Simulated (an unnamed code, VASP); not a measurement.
# CaF2: VASP beside the unnamed code

File INCAR:

```
PREC = Accurate
ENCUT = 600
EDIFF = 1E-6
ISMEAR = 0
SIGMA = 0.05
LREAL = F
LASPH = T
NELM = 120
ALGO = Normal
ISIF = 2
LWAVE = F
LCHARG = F
GGA = PS
NBANDS = 19
GGA_COMPAT = F
```

The input KPOINTS:

```
Automatic mesh
0
Gamma
  8 8 8
```

Contents of POSCAR:

```
CaF2
1.0
    4.0391050720      0.0000000000      0.0000000000
    0.0000000000      4.0391050720      0.0000000000
    0.0000000000      0.0000000000      2.6050510792
Ca F
1 2
Direct
    0.0000000000      0.0000000000      0.5000000000
    0.0000000000      0.5000000000      0.0000000000
    0.5000000000      0.0000000000      0.0000000000
```

Input for the unnamed code:

```yaml
crystal:
  lattice:
    - [4.039105072, 0.0, 0.0]
    - [0.0, 4.039105072, 0.0]
    - [0.0, 0.0, 2.6050510792]
  atoms:
    - { symbol: Ca, position: [0.0, 0.0, 0.5] }
    - { symbol: F, position: [0.0, 0.5, 0.0] }
    - { symbol: F, position: [0.5, 0.0, 0.0] }
basis:
  ecutwfc: 420
kpoints:
  mp_grid: { grid: [8, 8, 8] }
hamiltonian:
  xc: pbesol
scf:
  occupations: { method: gaussian, width: 0.05 }
output:
  forces: true
  stress: true
  eigenvalues: true
```

Alike in both runs: task single point; functional PBEsol; k mesh 8 × 8 × 8; occupations gaussian, width 0.05 eV; no spin polarisation.

|  | VASP | unnamed code |
| --- | --- | --- |
| version | VASP 6.6.1 | unnamed code |
| potentials or method | VASP PAW PBE potentials, release 64 (Ca_sv, F), cutoff 600 eV | scalar-relativistic, plane waves, PAW |
| valence electrons in the cell | 24 | 24 |

```csv
,VASP,unnamed code,unnamed code less VASP
gap on the k mesh at the Fermi level (eV),4.21,4.22,+0.014
least direct gap on the mesh (eV),4.24,4.25,+0.014
pressure (GPa),-2.2,-2.4,-0.23
"traceless stress, the component that is largest in VASP (GPa)",28.35,28.21,-0.149
```

VASP's potentials were made for PBE, not for PBEsol.

Cost of the runs:

|  | VASP | unnamed code |
| --- | --- | --- |
| wall time | not given | 3.6 s |
| run on | 1 core | 1 thread |
| processor | AMD EPYC 9R45 (Zen 5) | not recorded |
| launch command | `mpirun -np 1 vasp_std > vasp.out` | `dft run input.yaml --threads 1 --pin off --max-ram 1228MiB --backend cpu --events-out ev --progress --plain --runs-dir out` |

Each run was timed once on a shared host, so it is rough. A time includes anything else that the run computed. The unnamed code was a development build.
